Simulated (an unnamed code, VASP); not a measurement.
## In4TeS: VASP beside the unnamed code

```xyz
6
Lattice="3.7594 0.0000 0.0000 0.0000 3.7594 0.0000 0.0000 0.0000 11.8925" Properties=species:S:1:pos:R:3 pbc="T T T"
In    1.8797    1.8797    1.9062
In    0.0000    0.0000    7.5384
In    0.0000    0.0000    4.3541
In    1.8797    1.8797    9.9863
Te    0.0000    0.0000    0.0000
S     1.8797    1.8797    5.9463
```

Change from the starting cell: species swapped into the Ti4CuAg type (P4/mmm, No. 123).

Alike in both runs: functional PBE; k mesh 10 × 10 × 4; occupations gaussian, width 0.1 eV; no spin polarisation.

The unnamed code relaxed the structure, and its values are those at the end. VASP's run is a single point on that final structure, the one shown.

```csv
,VASP,unnamed code
version,VASP 6.6.1,unnamed code
potentials or method,"VASP PAW PBE potentials, release 64 (In_d, Te, S)","scalar-relativistic, plane waves, PAW"
plane-wave cutoff (eV),520,420
valence electrons in the cell,64,74
```

```csv
,VASP,unnamed code,unnamed code less VASP
gap on the k mesh at the Fermi level (eV),none,none,-
pressure (GPa),-0.1,0.0,+0.02
```

A gap of «none» marks a metal or a gap that the smearing closes. With one functional, cell and mesh, what is left measures potentials, basis and numerics. VASP's potentials hold 64 valence electrons a cell and the unnamed code's 74, so a difference there can come from the potentials and not from the codes.

Neither program's run includes spin-orbit coupling.

How long it took:

- unnamed code: 233 s of wall time on 1 thread of an Arm Neoverse V2, started by `dft run input.yaml --threads 1 --pin off --max-ram 2560MiB --backend cpu --events-out ev --progress --plain --runs-dir out`.

Each time is that of a single run on a shared host, so it is rough. The unnamed code's time covers its whole relaxation, of 7 steps. The unnamed code was a development build. These times show the scale of the cost.
